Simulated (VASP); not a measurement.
# HfNbTe4 (F-43m) in VASP: further runs, part 2 of 2

VASP 6.6.1.

### Step 3. Single point, PBE, collinear spin

INCAR

```
SYSTEM = HfNbTe4
ALGO = Normal ; EDIFF = 1E-6
ENCUT = 500 ; GGA = PE
GGA_COMPAT = .FALSE. ; ISIF = 2
ISMEAR = 0 ; ISPIN = 2
LASPH = .TRUE. ; LCHARG = .TRUE.
LELF = .TRUE. ; LMAXMIX = 4
LORBIT = 11 ; LREAL = .FALSE.
LVHAR = .TRUE. ; LWAVE = .FALSE.
MAGMOM = 0 1 0 0 0 0 ; NBANDS = 36
NELM = 200 ; PREC = Accurate
SIGMA = 0.1
```

KPOINTS

```
k-points
0
G
  4 4 4
  0 0 0
```

POSCAR

```
HfNbTe4
1.0
    0.0000000000      4.3097196700      4.3097196700
    4.3097196700      0.0000000000      4.3097196700
    4.3097196700      4.3097196700      0.0000000000
Hf Nb Te
1 1 4
Direct
    0.0000000000      0.0000000000      0.0000000000
    0.7500000000      0.7500000000      0.7500000000
    0.8776099700      0.3741300100      0.3741300100
    0.3741300100      0.3741300100      0.3741300100
    0.3741300100      0.8776099700      0.3741300100
    0.3741300100      0.3741300100      0.8776099700
```

Potentials or basis: VASP PAW PBE potentials, release 64 (Hf_pv, Nb_sv, Te).

Command:

```
$ cat potpaw_PBE.64/Hf_pv/POTCAR potpaw_PBE.64/Nb_sv/POTCAR potpaw_PBE.64/Te/POTCAR > POTCAR
$ mpirun -np 1 vasp_std > vasp.out
```

OUTCAR:

```text
SYSTEM = HfNbTe4
   EDIFF = 1E-6
   ENCUT = 500
   GGA = PE
   ISIF = 2
   ISMEAR = 0
   ISPIN = 2
   LASPH = .TRUE.
   LORBIT = 11
   LREAL = .FALSE.
   NELM = 200
   PREC = Accurate

 ion  position               nearest neighbor table
   1  0.000  0.000  0.000-   3 3.57   5 3.57   3 3.57   6 3.57   5 3.57   6 3.57   4 3.57   4 3.57
                             4 3.57   3 3.57   5 3.57   6 3.57
   2  0.750  0.750  0.750-
   3  0.878  0.374  0.374-   4 3.03   5 3.03   6 3.03   5 3.07   6 3.07   4 3.07   1 3.57   1 3.57
                             1 3.57
   4  0.374  0.374  0.374-   3 3.03   5 3.03   6 3.03   3 3.07   5 3.07   6 3.07   1 3.57   1 3.57
                             1 3.57
   5  0.374  0.878  0.374-   3 3.03   4 3.03   6 3.03   3 3.07   6 3.07   4 3.07   1 3.57   1 3.57
                             1 3.57
   6  0.374  0.374  0.878-   3 3.03   4 3.03   5 3.03   5 3.07   3 3.07   4 3.07   1 3.57   1 3.57
                             1 3.57

  LATTYP: Found a face centered cubic cell.
 ALAT       =     8.6194393400

  Lattice vectors:

 A1 = (   0.0000000000,   4.3097196700,   4.3097196700)
 A2 = (   4.3097196700,   0.0000000000,   4.3097196700)
 A3 = (   4.3097196700,   4.3097196700,   0.0000000000)

Analysis of symmetry for initial positions (statically):
=====================================================================
 Subroutine PRICEL returns:
 Original cell was already a primitive cell.

 Routine SETGRP: Setting up the symmetry group for a
 face centered cubic supercell.

 Subroutine GETGRP returns: Found 24 space group operations
 (whereof 24 operations were pure point group operations)
 out of a pool of 48 trial point group operations.

The static configuration has the point symmetry T_d .

Analysis of symmetry for dynamics (positions and initial velocities):
=====================================================================
 Subroutine PRICEL returns:
 Original cell was already a primitive cell.

 Routine SETGRP: Setting up the symmetry group for a
 face centered cubic supercell.

 Subroutine GETGRP returns: Found 24 space group operations
[... 169 lines left out ...]
      2     -23.9456      1.00000
      3     -23.9456      1.00000
      4     -23.9456      1.00000
      5     -23.7001      1.00000
      6     -23.7001      1.00000
[... 293 lines left out ...]
     34      10.6866      0.00000
     35      11.5168      0.00000
 Fermi energy:         8.3014654459

 spin component 2

 k-point     1 :       0.0000    0.0000    0.0000
  band No.  band energies     occupation
      1     -46.7718      1.00000
      2     -23.9191      1.00000
      3     -23.9191      1.00000
      4     -23.9191      1.00000
      5     -22.7275      1.00000
      6     -22.7275      1.00000
[... 293 lines left out ...]
     34      10.9472      0.00000
     35      11.9051      0.00000
 [bands above 35 left out]

------------------------ aborting loop because EDIFF is reached ----------------------------------------

  FORCE on cell =-STRESS in cart. coord.  units (eV):
  Direction    XX          YY          ZZ          XY          YZ          ZX
  --------------------------------------------------------------------------------------
  -------------------------------------------------------------------------------------
  Total        0.0932047      0.0932047      0.0932047      0.0000000     -0.0000000     -0.0000000
  in kB        0.9327632      0.9327632      0.9327632      0.0000000     -0.0000000     -0.0000000
  external PRESSURE =       0.9327632 kB  Pullay stress =       0.0000000 kB

 VOLUME and BASIS-vectors are now :
 -----------------------------------------------------------------------------
  energy-cutoff  :      500.00
  volume of cell :      160.09
      direct lattice vectors                 reciprocal lattice vectors
     0.000000000  4.309719670  4.309719670    -0.116016827  0.116016827  0.116016827
     4.309719670  0.000000000  4.309719670     0.116016827 -0.116016827  0.116016827
     4.309719670  4.309719670  0.000000000     0.116016827  0.116016827 -0.116016827

 POSITION                                       TOTAL-FORCE (eV/Angst)
 -----------------------------------------------------------------------------------
      0.00000      0.00000      0.00000         0.000000      0.000000      0.000000
      6.46458      6.46458      6.46458         0.000000      0.000000      0.000000
      3.22479      5.39465      5.39465         0.132513     -0.132513     -0.132513
      3.22479      3.22479      3.22479         0.132513      0.132513      0.132513
      5.39465      3.22479      5.39465        -0.132513      0.132513     -0.132513
      5.39465      5.39465      3.22479        -0.132513     -0.132513      0.132513
 -----------------------------------------------------------------------------------
    total drift:                                0.000000      0.000000     -0.000000

  FREE ENERGIE OF THE ION-ELECTRON SYSTEM (eV)
  ---------------------------------------------------
  free  energy   TOTEN  =       -26.1614413903 eV

  energy  without entropy=      -26.1160789551  energy(sigma->0) =      -26.13876017

 total charge

# of ion       s       p       d       tot
------------------------------------------
    1        0.342   6.111   1.289   7.741
    2        2.129   5.908   2.419  10.457
    3        1.455   1.769   0.095   3.319
    4        1.455   1.769   0.095   3.319
    5        1.455   1.769   0.095   3.319
    6        1.455   1.769   0.095   3.319
--------------------------------------------------
tot          8.291  19.095   4.088  31.475

 magnetization (x)

# of ion       s       p       d       tot
------------------------------------------
    1       -0.003   0.015   0.043   0.055
    2        0.035   0.011   1.210   1.256
    3        0.005   0.001   0.006   0.012
    4        0.005   0.001   0.006   0.012
    5        0.005   0.001   0.006   0.012
    6        0.005   0.001   0.006   0.012
--------------------------------------------------
tot          0.052   0.031   1.276   1.360
```

stdout:

```text
POSCAR found type information on POSCAR HfNbTe
 POSCAR found :  3 types and       6 ions
 scaLAPACK will be used
 LDA part: xc-table for (Slater+PW92), standard interpolation
 POSCAR, INCAR and KPOINTS ok, starting setup
 FFT: planning ... GRIDC
 FFT: planning ... GRID_SOFT
 FFT: planning ... GRID
 WAVECAR not read
 entering main loop
```

It took 4.3 min on 1 thread of Intel Xeon (Emerald Rapids), shared host; peak memory 0.44 GiB.

Results:

* Free energy: -26.1614 eV
* Pressure: 0.1 GPa
* Largest force: 0.230 eV/Å
* Net moment: 2.11 μB per cell
* Site moments: Hf +0.06; Nb +1.26; Te +0.01 μB
* Valence electrons inside the program's atomic spheres: Hf 7.74; Nb 10.46; Te 3.32

Forces in eV/Å, atoms in the order of the input:
```
Hf   0.000  0.000  0.000
Nb   0.000  0.000  0.000
Te   0.133 -0.133 -0.133
Te   0.133  0.133  0.133
Te  -0.133  0.133 -0.133
Te  -0.133 -0.133  0.133
```
